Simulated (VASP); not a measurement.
# TaAs (I4_1md) in VASP: further runs

TaAs is run at these levels: PBEsol, LDA; tasks: single point.

Program: VASP 6.6.1. These are calculated values, not measurements. Logs are shortened: lines on timing, memory, paths and dates and some standing lists are left out, and cuts for length are marked.

## 1. The cell of the first run

The structure is tetragonal, space group I4_1md (No. 109). The conventional cell has a = 3.419 Å, b = 3.419 Å, c = 11.528 Å, α = 90.00°, β = 90.00°, γ = 90.00°. Ta (site symmetry 2mm) has 6 As at 2.59 to 2.60 Å and 4 Ta at 3.35 Å within 3.4 Å. Within 3.4 Å of As (site symmetry 2mm) lie 6 Ta at 2.59 to 2.60 Å and 4 As at 3.35 Å.

## 2. Single point, PBEsol

Contents of INCAR:

```
SYSTEM = TaAs
ALGO = Normal
EDIFF = 1E-6
ENCUT = 520
GGA = PS
ISIF = 2
ISMEAR = -1
LASPH = .TRUE.
LCHARG = .FALSE.
LREAL = .FALSE.
LWAVE = .FALSE.
NBANDS = 24
NELM = 100
PREC = Accurate
SIGMA = 0.05
```

Contents of KPOINTS:

```
k-points
0
G
  11 11 11
  0 0 0
```

Contents of POSCAR:

```
TaAs
1.0
   -1.7095688454      1.7095688454      5.7640082299
    1.7095688454     -1.7095688454      5.7640082299
    1.7095688454      1.7095688454     -5.7640082299
Ta As
2 2
Direct
    0.5004014699      0.5004014699      0.0000000000
    0.2504014699      0.7504014699      0.5000000000
    0.0821979501      0.0821979501      0.0000000000
    0.8321979501      0.3321979501      0.5000000000
```

Potentials or basis: VASP PAW PBE potentials, release 64 (Ta_pv, As).

Started as:

```bash
> cat potpaw_PBE.64/Ta_pv/POTCAR potpaw_PBE.64/As/POTCAR > POTCAR
> mpirun -np 1 vasp_std > vasp.out
```

OUTCAR:

```text
SYSTEM = TaAs
   EDIFF = 1E-6
   ENCUT = 520
   GGA = PS
   ISIF = 2
   ISMEAR = -1
   LASPH = .TRUE.
   LREAL = .FALSE.
   NELM = 100
   PREC = Accurate

 ion  position               nearest neighbor table
   1  0.500  0.500  0.000-   4 2.59   4 2.59   3 2.60   3 2.60   3 2.60   3 2.60   2 3.35   2 3.35
                             2 3.35   2 3.35
   2  0.250  0.750  0.500-   3 2.59   3 2.59   4 2.60   4 2.60   4 2.60   4 2.60   1 3.35   1 3.35
                             1 3.35   1 3.35
   3  0.082  0.082  0.000-   2 2.59   2 2.59   1 2.60   1 2.60   1 2.60   1 2.60
   4  0.832  0.332  0.500-   1 2.59   1 2.59   2 2.60   2 2.60   2 2.60   2 2.60

  LATTYP: Found a body centered tetragonal cell.
 ALAT       =     3.4191376908
 C/A-ratio  =     3.3716151563

  Lattice vectors:

 A1 = (  -1.7095688454,   1.7095688454,   5.7640082299)
 A2 = (   1.7095688454,  -1.7095688454,   5.7640082299)
 A3 = (   1.7095688454,   1.7095688454,  -5.7640082299)

Analysis of symmetry for initial positions (statically):
=====================================================================
 Subroutine PRICEL returns:
 Original cell was already a primitive cell.

 Routine SETGRP: Setting up the symmetry group for a
 body centered tetragonal supercell.

 Subroutine GETGRP returns: Found  8 space group operations
 (whereof  4 operations were pure point group operations)
 out of a pool of 16 trial point group operations.

The static configuration has the point symmetry C_2v.
 The point group associated with its full space group is C_4v.

Analysis of symmetry for dynamics (positions and initial velocities):
=====================================================================
 Subroutine PRICEL returns:
 Original cell was already a primitive cell.

 Routine SETGRP: Setting up the symmetry group for a
 body centered tetragonal supercell.

 Subroutine GETGRP returns: Found  8 space group operations
 (whereof  4 operations were pure point group operations)
 out of a pool of 16 trial point group operations.

The dynamic configuration has the point symmetry C_2v.
 The point group associated with its full space group is C_4v.

 Subroutine INISYM returns: Found  8 space group operations
 (whereof  4 operations are pure point group operations),
 and found     1 'primitive' translations

----------------------------------------------------------------------------------------

                                     Primitive cell

  volume of cell :      67.3842

  direct lattice vectors                    reciprocal lattice vectors
    -1.709568845  1.709568845  5.764008230     0.000000000  0.292471404  0.086745192
     1.709568845 -1.709568845  5.764008230     0.292471404  0.000000000  0.086745192
     1.709568845  1.709568845 -5.764008230     0.292471404  0.292471404  0.000000000

  length of vectors
     6.250523350  6.250523350  6.250523350     0.305064338  0.305064338  0.413617026

  position of ions in fractional coordinates (direct lattice)
     0.500401470  0.500401470  0.000000000
     0.250401470  0.750401470  0.500000000
     0.082197950  0.082197950  0.000000000
     0.832197950  0.332197950  0.500000000

  ion indices of the primitive-cell ions
   primitive index   ion index
                 1           1
                 2           2
                 3           3
                 4           4

----------------------------------------------------------------------------------------

 KPOINTS: k-points

Automatic generation of k-mesh.
 Grid dimensions read from file:
 generate k-points for:   11   11   11

 Generating k-lattice:

  Cartesian coordinates                     Fractional coordinates (reciprocal lattice)
     0.000000000  0.026588309  0.007885927     0.090909091  0.000000000 -0.000000000
     0.026588309  0.000000000  0.007885927     0.000000000  0.090909091 -0.000000000
     0.026588309  0.026588309  0.000000000     0.000000000  0.000000000  0.090909091

  Length of vectors
     0.027733122  0.027733122  0.037601548

  Shift w.r.t. Gamma in fractional coordinates (k-lattice)
     0.000000000  0.000000000  0.000000000

 Subroutine IBZKPT returns following result:
 ===========================================

 Found    126 irreducible k-points:

 Following reciprocal coordinates:
            Coordinates               Weight
  0.000000  0.000000  0.000000      1.000000
  0.090909 -0.000000  0.000000      8.000000
  0.181818 -0.000000  0.000000      8.000000
  0.272727  0.000000 -0.000000      8.000000
  0.363636 -0.000000  0.000000      8.000000
  0.454545 -0.000000  0.000000      8.000000
[... 16 lines left out ...]
 -0.272727  0.181818  0.000000     16.000000
 -0.181818  0.181818  0.000000      4.000000
 [... further k-points ...]
   k-points           NKPTS =    126   k-points in BZ     NKDIM =    126   number of bands    NBANDS=     24
   number of dos      NEDOS =    301   number of ions     NIONS =      4
   total plane-waves  NPLWV = 110592
   dimension x,y,z NGX =    48 NGY =   48 NGZ =   48
   dimension x,y,z NGXF=    96 NGYF=   96 NGZF=   96
   ions per type =               2   2
   NGX,Y,Z   is equivalent  to a cutoff of  12.77, 12.77, 12.77 a.u.
   NGXF,Y,Z  is equivalent  to a cutoff of  25.53, 25.53, 25.53 a.u.
 SYSTEM =  TaAs
   PREC   = accura    normal or accurate (medium, high low for compatibility)
   ISTART =      0    job   : 0-new  1-cont  2-samecut
   ICHARG =      2    charge: 1-file 2-atom 10-const
   ISPIN  =      1    spin polarized calculation?
   LNONCOLLINEAR =      F non collinear calculations
   LSORBIT =      F    spin-orbit coupling
   LASPH  =      T    aspherical Exc in radial PAW
   ENCUT  =  520.0 eV  38.22 Ry    6.18 a.u.  11.62 11.62 11.62*2*pi/ulx,y,z
   NELM   =    100;   NELMIN=  2; NELMDL= -5     # of ELM steps
   EDIFF  = 0.1E-05   stopping-criterion for ELM
   LREAL  =      F    real-space projection
   EDIFFG = 0.1E-04   stopping-criterion for IOM
   NSW    =      0    number of steps for IOM
   IBRION =     -1    ionic relax: 0-MD 1-quasi-New 2-CG
   NFREE  =      0    steps in history (QN), initial steepest desc. (CG)
   ISIF   =      2    stress and relaxation
   ISYM   =      2    0-nonsym 1-usesym 2-fastsym
   POTIM  = 0.5000    time-step for ionic-motion
   TEBEG  =    0.0;   TEEND  =   0.0 temperature during run
   PSTRESS=    0.0 pullay stress
   NELECT =      32.0000    total number of electrons
   NUPDOWN=      -1.0000    fix difference up-down
   EMIN   =  10.00;   EMAX   =-10.00  energy-range for DOS
   EFERMI =   0.00;   METHOD = LEGACY
   ISMEAR =    -1;   SIGMA  =   0.05  broadening in eV -4-tet -1-fermi 0-gaus
   EFERMI_NEDOS =   21; number of points for ismear=-14 and -15
   IALGO  =     38    algorithm
   IMIX   =      4    mixing-type and parameters
     AMIX     =   0.40;   BMIX     =  1.00
     AMIX_MAG =   1.60;   BMIX_MAG =  1.00
  volume/ion in A,a.u.               =      16.85       113.68
  Fermi-wavevector in a.u.,A,eV,Ry     =   1.277239  2.413632 22.195727  1.631340
  Thomas-Fermi vector in A             =   2.409850
   LORBIT       =      0    0 simple, 1 ext, 2 COOP (PROOUT), +10 PAW based schemes
   GGA     = PS    functional components
   LHFCALC =     F    Hartree Fock is set to
   AEXX    =    0.0000 exact exchange contribution
   IVDW    =     0    specifies the selected vdW correction
   LEPSILON=     F    determine dielectric tensor
   LRPA    =     F    only Hartree local field effects (RPA)
 non-spin polarized calculation
  energy-cutoff  :      520.00
  volume of cell :       67.38
 maximum number of plane-waves:      1836
   NGX = 23   NGY = 23   NGZ = 23

 number of electron      32.0000000 magnetization

 Free energy of the ion-electron system (eV)
  ---------------------------------------------------
  ext. energy  EPLUGINS =         0.00000000
  ---------------------------------------------------
  free energy    TOTEN  =       -37.72039622 eV

  energy without entropy =      -37.71585574  energy(sigma->0) =      -37.71812598

 E-fermi :   7.1237     XC(G=0): -12.1697

 val. band max:        7.1177682255   @ k =  -0.0909  -0.4545   0.0909
 cond. band min:       7.1265035231   @ k =  -0.0909  -0.4545   0.0909
 fundamental gap:      0.0087352976
 Fermi energy:         7.1236861880

 k-point     1 :       0.0000    0.0000    0.0000
  band No.  band energies     occupation
      1     -27.7350      2.00000
      2     -27.6789      2.00000
      3     -27.6789      2.00000
      4     -27.5180      2.00000
      5     -27.5180      2.00000
      6     -27.4539      2.00000
[... 16 lines left out ...]
     23      11.3649      0.00000
     24      11.3649      0.00000

 k-point     2 :       0.0909   -0.0000    0.0000
  band No.  band energies     occupation
      1     -27.7315      2.00000
      2     -27.6915      2.00000
      3     -27.6776      2.00000
      4     -27.5319      2.00000
      5     -27.5164      2.00000
      6     -27.4554      2.00000
[... 16 lines left out ...]
     23      11.0962      0.00000
     24      11.7692      0.00000

 k-point     3 :       0.1818   -0.0000    0.0000
  band No.  band energies     occupation
      1     -27.7446      2.00000
      2     -27.7024      2.00000
      3     -27.6740      2.00000
      4     -27.5673      2.00000
      5     -27.5119      2.00000
      6     -27.4614      2.00000
[... 16 lines left out ...]
     23      11.5814      0.00000
     24      12.6747      0.00000

 k-point     4 :       0.2727    0.0000   -0.0000
  band No.  band energies     occupation
      1     -27.7925      2.00000
      2     -27.6863      2.00000
      3     -27.6693      2.00000
      4     -27.6089      2.00000
      5     -27.5061      2.00000
      6     -27.4726      2.00000
[... 16 lines left out ...]
     23      11.9167      0.00000
     24      13.5252      0.00000

 k-point     5 :       0.3636   -0.0000    0.0000
  band No.  band energies     occupation
      1     -27.8389      2.00000
      2     -27.6825      2.00000
      3     -27.6649      2.00000
      4     -27.6289      2.00000
      5     -27.5008      2.00000
      6     -27.4869      2.00000
[... 16 lines left out ...]
     23      11.9262      0.00000
     24      13.5727      0.00000

 k-point     6 :       0.4545   -0.0000    0.0000
  band No.  band energies     occupation
      1     -27.8666      2.00000
      2     -27.6964      2.00000
      3     -27.6623      2.00000
      4     -27.6212      2.00000
      5     -27.4984      2.00000
      6     -27.4976      2.00000
[... 16 lines left out ...]
     23      12.3310      0.00000
     24      13.6513      0.00000
[... 379 lines left out ...]
 k-point    21 :      -0.4545    0.1818   -0.0000
  band No.  band energies     occupation
      1     -27.8578      2.00000
      2     -27.7196      2.00000
      3     -27.6826      2.00000
      4     -27.6140      2.00000
      5     -27.5448      2.00000
      6     -27.4908      2.00000
[... 16 lines left out ...]
     23      11.5756      0.00000
     24      13.3339      0.00000

 k-point    22 :      -0.3636    0.1818   -0.0000
  band No.  band energies     occupation
      1     -27.8304      2.00000
      2     -27.7223      2.00000
      3     -27.6680      2.00000
      4     -27.6262      2.00000
      5     -27.5482      2.00000
      6     -27.4766      2.00000
[... 16 lines left out ...]
     23      11.7863      0.00000
     24      13.7009      0.00000

 k-point    23 :      -0.2727    0.1818    0.0000
  band No.  band energies     occupation
      1     -27.7847      2.00000
      2     -27.7283      2.00000
      3     -27.6713      2.00000
      4     -27.6048      2.00000
      5     -27.5539      2.00000
      6     -27.4645      2.00000
[... 16 lines left out ...]
     23      11.7816      0.00000
     24      13.2665      0.00000

 k-point    24 :      -0.1818    0.1818    0.0000
  band No.  band energies     occupation
      1     -27.7409      2.00000
      2     -27.7305      2.00000
      3     -27.6847      2.00000
      4     -27.5668      2.00000
      5     -27.5558      2.00000
      6     -27.4579      2.00000
[... 16 lines left out ...]
     23      11.3582      0.00000
     24      12.7822      0.00000

 [... further k-points ...]

------------------------ aborting loop because EDIFF is reached ----------------------------------------

  FORCE on cell =-STRESS in cart. coord.  units (eV):
  Direction    XX          YY          ZZ          XY          YZ          ZX
  --------------------------------------------------------------------------------------
  -------------------------------------------------------------------------------------
  Total        1.1619133      1.1619133      1.1045375      0.0000000      0.0000000      0.0000000
  in kB       27.6265422     27.6265422     26.2623313      0.0000000      0.0000000      0.0000000
  external PRESSURE =      27.1718052 kB  Pullay stress =       0.0000000 kB

 VOLUME and BASIS-vectors are now :
 -----------------------------------------------------------------------------
  energy-cutoff  :      520.00
  volume of cell :       67.38
      direct lattice vectors                 reciprocal lattice vectors
    -1.709568845  1.709568845  5.764008230     0.000000000  0.292471404  0.086745192
     1.709568845 -1.709568845  5.764008230     0.292471404  0.000000000  0.086745192
     1.709568845  1.709568845 -5.764008230     0.292471404  0.292471404  0.000000000

 POSITION                                       TOTAL-FORCE (eV/Angst)
 -----------------------------------------------------------------------------------
      0.00000      0.00000      5.76864        -0.000000      0.000000      0.000123
      1.70957      0.00000      2.88663         0.000000     -0.000000      0.000123
      0.00000      0.00000      0.94758        -0.000000     -0.000000     -0.000123
      0.00000      1.70957      3.82958         0.000000     -0.000000     -0.000123
 -----------------------------------------------------------------------------------
    total drift:                               -0.000000     -0.000000      0.000308

  FREE ENERGIE OF THE ION-ELECTRON SYSTEM (eV)
  ---------------------------------------------------
  free  energy   TOTEN  =       -37.7203962249 eV

  energy  without entropy=      -37.7158557415  energy(sigma->0) =      -37.71812598
```

Run time: 5.4 min. Hardware: 1 thread of Intel Xeon Platinum 8259CL at 2.50GHz (Skylake/Cascade Lake), shared host; peak memory 0.44 GiB.

Results:

```
Free energy            : -37.7204 eV
Pressure               : 2.7 GPa
Band gap on the k mesh : zero (band 16 reaches 7.15 eV, above the bottom of band 17 at 7.13 eV)
```

Stress tensor (GPa, compression positive):
```
2.76 0.00 0.00
0.00 2.76 0.00
0.00 0.00 2.63
```

Caveat: the PAW data sets were made with another functional, which shifts forces and pressure a little; spin-orbit coupling is left out, which moves the levels of the heavy elements.

(Continued in part 2 of 3.)
